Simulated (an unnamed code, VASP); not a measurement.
HfN in VASP and in the unnamed code

```xyz
4
Lattice="0.0000 -2.2340 -2.2340 0.0000 2.2340 -2.2340 4.4680 0.0000 0.0000" Properties=species:S:1:pos:R:3 pbc="T T T"
Hf    2.2340   -0.0420   -2.2340
Hf    0.0000    0.0420    0.0000
N     0.0000    0.0233   -2.2340
N     2.2340   -0.0233    0.0000
```

Change from the starting cell: mode 4 frozen in at -0.042 Å and mode 11 at +0.000 Å (largest displacements).

Alike in both runs: task single point; functional LDA; k mesh 14 × 14 × 10; occupations gaussian, width 0.15 eV; no spin polarisation.

|  | VASP | unnamed code |
| --- | --- | --- |
| version | VASP 6.6.1 | unnamed code |
| potentials or method | VASP PAW LDA potentials, release 64 (Hf_pv, N), cutoff 520 eV | scalar-relativistic, plane waves, PAW |
| valence electrons in the cell | 30 | 62 |

VASP gave:

```
gap on the k mesh at the Fermi level (eV)                     : none
pressure (GPa)                                                : -1.0
traceless stress, the component that is largest in VASP (GPa) : -0.45
rms of the force components (eV/Å)                            : 0.257
```

Task: What did the unnamed code give for the same quantities?

Result: gap on the k mesh at the Fermi level (eV): none; pressure (GPa): 0.2; traceless stress, the component that is largest in VASP (GPa): -0.46; rms of the force components (eV/Å): 0.254.

LDA's correlation is that of Perdew and Zunger in VASP and of Perdew and Wang (1992) in the unnamed code. Atom by atom the forces differ by 0.003 eV/Å (rms over components). A gap of «none» marks a metal or a gap that the smearing closes. VASP's potentials hold 30 valence electrons a cell and the unnamed code's 62, so a difference there can come from the potentials and not from the codes.

Neither program's run includes spin-orbit coupling.

How long it took:

- unnamed code: 37 s of wall time on 2 threads of an Arm Neoverse N1, started by `dft run input.yaml --threads 2 --pin off --max-ram 4096MiB --backend cpu --events-out ev --progress --plain --runs-dir out`.

Each time is that of a single run on a host shared with other jobs, which can slow it. A run may also have computed things that aren't shown. The unnamed code was a development build. These times show the scale of the cost.
